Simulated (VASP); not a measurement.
Here is a VASP 6.6.1 calculation.

INCAR

```
ALGO = Normal
EDIFF = 1E-6
ENCUT = 600
GGA = PE
GGA_COMPAT = False
ISIF = 2
ISMEAR = 1
LASPH = True
LCHARG = False
LREAL = False
LWAVE = False
NBANDS = 14
NELM = 120
PREC = Accurate
SIGMA = 0.3
```

Contents of KPOINTS:

```
k-points
0
Gamma
  13 13 13
```

The input POSCAR:

```
TaC
1.0
    0.0000000000      2.2230000000      2.2230000000
    2.2230000000      0.0000000000      2.2230000000
    2.2230000000      2.2230000000      0.0000000000
Ta C
1 1
Direct
    0.0000000000      0.0000000000      0.0000000000
    0.5000000000      0.5000000000      0.5000000000
```

Potentials or basis: VASP PAW PBE potentials, release 64 (Ta_pv, C).

Run with:

```console
$ cat potpaw_PBE.64/Ta_pv/POTCAR potpaw_PBE.64/C/POTCAR > POTCAR
$ mpirun -np 1 vasp_std > vasp.out
```

Q: Predict the band gap on the k mesh.

A: Zero (an odd number of electrons rules out a gap without spin polarisation).

Q: Predict the pressure.

A: 7.3 GPa.

Caveat: the cell stands under pressure; spin-orbit coupling is left out, which moves the levels of the heavy elements; an odd number of electrons without spin polarisation forces a metal; a magnetic or distorted state may lie lower.

Time and hardware: the PBE single point behind this (2 atoms in its input) took 77 s of wall time on one MPI rank of Intel Xeon 8259CL. The host was shared, so the time is rough.
